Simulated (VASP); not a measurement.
Write the native input for VASP 6.6.1 that does the following.

```
Task                               : single point
Functional                         : PBE-based screened hybrid with 10 % exact exchange
Potentials or basis                : VASP PAW PBE potentials, release 64 (Sb)
Cutoff                             : 520 eV
k mesh                             : 4 × 4 × 4
Occupations                        : fermi-dirac, width 0.05 eV
Spin                               : no spin polarisation
Dipole correction                  : no
Grid for exact exchange (PRECFOCK) : Normal
Share of exact exchange            : 0.1
Further INCAR settings             : ALGO = Normal; EDIFF = 1e-06; NBANDS = 12
Screening parameter                : 0.2 1/Å
```

Crystal: Sb.

```
Sb
1.0
     2.15420    1.24373    3.75800
    -2.15420    1.24373    3.75800
     0.00000   -2.48746    3.75800
Sb
2
Cartesian
  0.0000 0.0000 8.6416
  0.0000 0.0000 2.6324
```

The input as run:

POSCAR

```
Sb
1.0
    2.1542000000      1.2437279499      3.7580000000
   -2.1542000000      1.2437279499      3.7580000000
    0.0000000000     -2.4874558998      3.7580000000
Sb
2
Direct
    0.7665100000      0.7665100000      0.7665100000
    0.2334900000      0.2334900000      0.2334900000
```

INCAR.step1

```
PREC = Accurate ; ENCUT = 520
EDIFF = 1E-5 ; ISMEAR = -1
SIGMA = 0.05 ; LREAL = F
LASPH = T ; NELM = 100
ALGO = Normal ; ISIF = 2
LWAVE = T ; LCHARG = F
GGA = PE ; NBANDS = 12
```

INCAR.step2

```
PREC = Accurate ; ENCUT = 520
EDIFF = 1E-6 ; ISMEAR = -1
SIGMA = 0.05 ; LREAL = F
LASPH = T ; NELM = 100
ALGO = Normal ; ISIF = 2
LWAVE = F ; LCHARG = F
GGA = PE ; LHFCALC = T
AEXX = 0.1 ; HFSCREEN = 0.2
PRECFOCK = Normal ; ISTART = 1
NBANDS = 12
```

KPOINTS

```
regular mesh
0
Gamma
  4 4 4
```

Potentials or basis: VASP PAW PBE potentials, release 64 (Sb).

Command:

```sh
$ cat potpaw_PBE.64/Sb/POTCAR > POTCAR
$ cp INCAR.step1 INCAR
$ mpirun -np 1 vasp_std > vasp.out
$ cp INCAR.step2 INCAR
$ mpirun -np 1 vasp_std > vasp.out
```

It gave:

| Property | Result |
| --- | --- |
| Pressure | 1.7 GPa |
| Largest force | 0.164 eV/Å |

Caveat: the k points lie up to 0.44 Å⁻¹ apart; the PAW data sets were made with another functional, which shifts forces and pressure a little.

It took 21 min on 1 thread of Intel(R) Xeon(R) Platinum 8375C CPU @ 2.90GHz (Ice Lake), on a shared host, peak memory 0.3 GiB.
